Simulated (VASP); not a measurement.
Here is a VASP 6.6.1 calculation.

File INCAR:

```
SYSTEM = MnRuN2
  PREC = Accurate
  ENCUT = 600
  EDIFF = 1E-6
  ISMEAR = 0
  SIGMA = 0.15
  LREAL = .FALSE.
  LASPH = .TRUE.
  NELM = 200
  ALGO = Normal
  ISIF = 2
  LWAVE = .FALSE.
  LCHARG = .FALSE.
  ISPIN = 2
  MAGMOM = 4 1 0 0
  LORBIT = 11
  LMAXMIX = 4
  GGA = PE
  NBANDS = 30
  GGA_COMPAT = .FALSE.
```

File KPOINTS:

```
regular mesh
0
G
  5 4 3
  0 0 0
```

POSCAR

```
MnRuN2
1.0
    2.6517279845      0.0000000000      0.0000000000
    0.0000000000      2.7148633365      0.0000000000
    0.0000000000      0.0000000000      5.2858207143
Mn Ru N
1 1 2
Direct
    0.0000000000      0.0000000000      0.5000000000
    0.0000000000      0.5000000000      0.0000000000
    0.5000000000      0.0000000000      0.7710537451
    0.5000000000      0.0000000000      0.2289462549
```

Potentials or basis: VASP PAW PBE potentials, release 64 (Mn_pv, Ru_pv, N).

Run with:

```console
$ cat potpaw_PBE.64/Mn_pv/POTCAR potpaw_PBE.64/Ru_pv/POTCAR potpaw_PBE.64/N/POTCAR > POTCAR
$ mpirun -np 1 vasp_std > vasp.out
```

(1) Estimate the net moment.

(2) Estimate the largest force.

(3) Predict the site moments.

(4) What does it give for the pressure?

Answers

(1) 2.49 μB per cell.

(2) 0.065 eV/Å.

(3) Mn +2.43; Ru +0.02; N -0.01 μB.

(4) -0.1 GPa.

Caveat: the k points lie up to 0.58 Å⁻¹ apart; an empty level that is flat over the whole mesh can mark a ghost state of the potentials, or a narrow d or f band; a cell with one magnetic atom can't hold antiferromagnetic order, which such compounds often take.

Run time: the PBE single point behind this (4 atoms in its input) took 58 s (wall time) on one MPI rank of Intel Xeon 8481C. The machine was shared, so the time is rough.
